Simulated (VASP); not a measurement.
A run of VASP 6.6.1 is set up as follows.

INCAR

```
SYSTEM = BaTiO3
PREC = Accurate
ENCUT = 600
EDIFF = 1E-6
ISMEAR = 0
SIGMA = 0.1
LREAL = .False.
LASPH = .True.
NELM = 120
ALGO = Normal
ISIF = 2
LWAVE = .False.
LCHARG = .False.
GGA = PE
NBANDS = 28
GGA_COMPAT = .False.
```

The input KPOINTS:

```
Automatic mesh
0
Gamma
  4 4 4
  0 0 0
```

Contents of POSCAR:

```
BaTiO3
1.0
    4.0194531618      0.0000000000      0.0000000000
    0.0000000000      4.0194531618      0.0000000000
    0.0000000000      0.0000000000      4.0194531618
Ba O Ti
1 3 1
Direct
    0.0000000000      0.0000000000      0.0000000000
    0.5000000000      0.5000000000      0.0000000000
    0.0000000000      0.5000000000      0.5000000000
    0.5000000000      0.0000000000      0.5000000000
    0.5000000000      0.5000000000      0.5000000000
```

Potentials or basis: VASP PAW PBE potentials, release 64 (Ba_sv, O, Ti_sv).

Command:

```console
$ cat potpaw_PBE.64/Ba_sv/POTCAR potpaw_PBE.64/O/POTCAR potpaw_PBE.64/Ti_sv/POTCAR > POTCAR
$ mpirun -np 1 vasp_std > vasp.out
```

**Question.** Estimate the pressure.

**Answer.** 1.6 GPa.

**Question.** Estimate the band gap on the k mesh.

**Answer.** 1.70 eV (least direct gap 1.86 eV).

Caveat: spin-orbit coupling is left out, which moves the levels of the heavy elements. A k mesh can miss the band edges.

The PBE single point behind this (5 atoms in its input) needed 35 s on one MPI rank of Intel Xeon 8481C. The host was shared with other jobs, which can slow a run.
